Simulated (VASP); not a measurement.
# B16As16F (a cell with a defect): single point with PBE

The system is B16As16F (a cell with a defect).

```
B As F
1.0
    -4.80934    4.80934   -4.80934
     4.80934    4.80934    4.80934
     4.80934   -4.80934   -4.80934
B As F
16 16 1
Direct
  0.00060 0.00078 0.75008
  0.00798 0.25815 0.50746
  0.00059 0.50077 0.25007
  0.99318 0.75077 0.00006
  0.25059 0.00074 0.50002
  0.25057 0.25080 0.25008
  0.24517 0.49535 0.00003
  0.24517 0.75080 0.74468
  0.50059 0.00617 0.25546
  0.50058 0.24336 0.00005
  0.50060 0.49536 0.74466
  0.50062 0.75078 0.49268
  0.75598 0.00614 0.00003
  0.75059 0.25081 0.75010
  0.75057 0.50074 0.50001
  0.75598 0.75079 0.25548
  0.00109 0.00176 0.00008
  0.00007 0.25026 0.75055
  0.00012 0.50126 0.49959
  0.00104 0.75075 0.25103
  0.24960 0.00029 0.74905
  0.25110 0.25027 0.49959
  0.24962 0.49981 0.24955
  0.24154 0.75077 0.00008
  0.50062 0.00177 0.50057
  0.50054 0.25123 0.25101
  0.50063 0.49174 0.00009
  0.50055 0.75074 0.74100
  0.75961 0.00981 0.25905
  0.75157 0.25125 0.00008
  0.75010 0.49980 0.74905
  0.75159 0.75078 0.50056
  0.50052 0.75072 0.00002
```

```json
{
  "Program": "VASP 6.6.1",
  "Task": "single point",
  "Functional": "PBE",
  "Potentials or basis": "VASP PAW PBE potentials, release 64 (B, As, F)",
  "Cutoff": "520 eV",
  "k mesh": "1 × 1 × 1",
  "Occupations": "fermi-dirac, width 0.01 eV",
  "Spin": "no spin polarisation",
  "Dipole correction": "no",
  "Charge": "-1",
  "Further INCAR settings": "LREAL = Auto; ALGO = Normal; EDIFF = 1e-06; NBANDS = 90; NELECT = 136.0"
}
```

```json
{"Largest force": "0.014 eV/Å"}
```

Forces in eV/Å, atoms in the order of the input:
```
B    0.001  0.004  0.001
B    0.002  0.002 -0.002
B    0.001  0.004  0.000
B    0.002  0.000  0.002
B    0.002  0.004  0.000
B    0.000  0.005  0.000
B    0.000  0.014 -0.001
B   -0.001  0.000 -0.013
B   -0.012  0.001  0.001
B   -0.001  0.000 -0.002
B    0.013  0.000 -0.001
B   -0.002  0.001  0.003
B    0.000 -0.011  0.001
B    0.000  0.004  0.000
B    0.002  0.004 -0.001
B    0.000  0.002  0.012
As  -0.002 -0.006 -0.002
As  -0.011  0.004  0.007
As  -0.006 -0.009 -0.004
As  -0.005 -0.001  0.006
As   0.003 -0.001 -0.008
As   0.004 -0.010  0.006
As   0.006  0.001 -0.010
As  -0.003  0.005 -0.002
As  -0.006 -0.009 -0.004
As  -0.007  0.001  0.003
As   0.006  0.002  0.010
As   0.004  0.001 -0.001
As  -0.001 -0.002  0.001
As   0.001 -0.006  0.002
As   0.005 -0.001 -0.006
As   0.003 -0.009  0.005
F    0.002  0.008  0.000
```

Levels at points of the mesh, in eV from the Fermi level:
| k point | band 66 | band 67 | band 68 | band 69 | band 70 | band 71 |
| --- | --- | --- | --- | --- | --- | --- |
| (0.00, 0.00, 0.00) | -0.31 | -0.31 | -0.31 | 1.02 | 1.02 | 1.10 |

Run time: 98 s on 1 thread of Intel Xeon 8481C, with other jobs on the host, peak memory 0.53 GiB.

Caveat: the k points lie up to 0.92 Å⁻¹ apart, too coarse for converged energies, forces and pressures; the cell carries a net charge on a neutralising background, which shifts energy and pressure; the cell is charged against a uniform background, so pressure and absolute levels hang on convention.
